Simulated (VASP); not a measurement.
Wanted: the native input for a VASP 6.6.1 run.

| Quantity | Value |
| --- | --- |
| Task | single point |
| Functional | PBE |
| Potentials or basis | VASP PAW PBE potentials, release 64 (Hf_pv, B) |
| Cutoff | 500 eV |
| k mesh | 8 × 8 × 8 |
| Occupations | gaussian, width 0.05 eV |
| Spin | no spin polarisation |
| Dipole correction | no |
| Further INCAR settings | ALGO = Normal; EDIFF = 1e-06; NBANDS = 15; ISYM = 0 |

The structure of HfB2 lies in POSCAR:

```
HfB2
1.0
    3.1433302019      0.0000000000      0.0000000000
   -1.5716651009      2.7222038073      0.0000000000
    0.0000000000      0.0000000000      3.4726475493
Hf B
1 2
Direct
    0.0000000000      0.0000000000      0.0000000000
    0.3333333333      0.6666666667      0.5000000000
    0.6666666667      0.3333333333      0.5000000000
```

One way to write it, as run:

INCAR

```
PREC = Accurate ; ENCUT = 500
EDIFF = 1E-6 ; ISMEAR = 0
SIGMA = 0.05 ; LREAL = False
LASPH = True ; NELM = 120
ALGO = Normal ; ISIF = 2
LWAVE = False ; LCHARG = False
GGA = PE ; ISYM = 0
NBANDS = 15 ; GGA_COMPAT = False
```

KPOINTS

```
Automatic mesh
0
Gamma
  8 8 8
```

Potentials or basis: VASP PAW PBE potentials, release 64 (Hf_pv, B).

Launch:

```sh
$ cat potpaw_PBE.64/Hf_pv/POTCAR potpaw_PBE.64/B/POTCAR > POTCAR
$ mpirun -np 1 vasp_std > vasp.out
```

It gave:

```
Pressure               : 0.9 GPa
Band gap on the k mesh : zero (bands 8 and 9 overlap by 0.56 eV)
```

Caveat: spin-orbit coupling is left out, which moves the levels of the heavy elements.

It took 90 s on 1 thread of Intel Xeon 8481C, with other jobs on the host, peak memory 0.23 GiB.
